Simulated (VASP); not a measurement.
Wanted: the native input for a VASP 6.6.1 run.

```yaml
Task: single point
Functional: PBE
Potentials_or_basis: VASP PAW PBE potentials, release 64 (Ag, S)
Cutoff: 500 eV
k_mesh: 12 × 12 × 12
Occupations: gaussian, width 0.1 eV
Spin: no spin polarisation
Dipole_correction: no
Further_INCAR_settings: ALGO = Normal; EDIFF = 1e-06; NBANDS = 16
```

The structure of AgS lies in POSCAR:

```
AgS
1.0
    0.0000000000      2.8479481078      2.8479481078
    2.8479481078      0.0000000000      2.8479481078
    2.8479481078      2.8479481078      0.0000000000
Ag S
1 1
Direct
    0.0000000000      0.0000000000      0.0000000000
    0.2500000000      0.2500000000      0.2500000000
```

These files were run (other wordings do the same):

INCAR

```
PREC = Accurate
ENCUT = 500
EDIFF = 1E-6
ISMEAR = 0
SIGMA = 0.1
LREAL = False
LASPH = True
NELM = 120
ALGO = Normal
ISIF = 2
LWAVE = False
LCHARG = True
GGA = PE
LELF = True
LVHAR = True
NBANDS = 16
GGA_COMPAT = False
```

KPOINTS

```
Automatic mesh
0
Gamma
  12 12 12
```

Potentials or basis: VASP PAW PBE potentials, release 64 (Ag, S).

The run is started by

```bash
$ cat potpaw_PBE.64/Ag/POTCAR potpaw_PBE.64/S/POTCAR > POTCAR
$ mpirun -np 1 vasp_std > vasp.out
```

It gave:

| Quantity | Value |
| --- | --- |
| Pressure | -0.1 GPa |
| Band gap on the k mesh | zero (an odd number of electrons rules out a gap without spin polarisation) |

Caveat: an odd number of electrons without spin polarisation forces a metal; a magnetic or distorted state may lie lower.

Run time: 88 s on 1 thread of Intel Xeon 8259CL, on a shared host, peak memory 0.2 GiB.
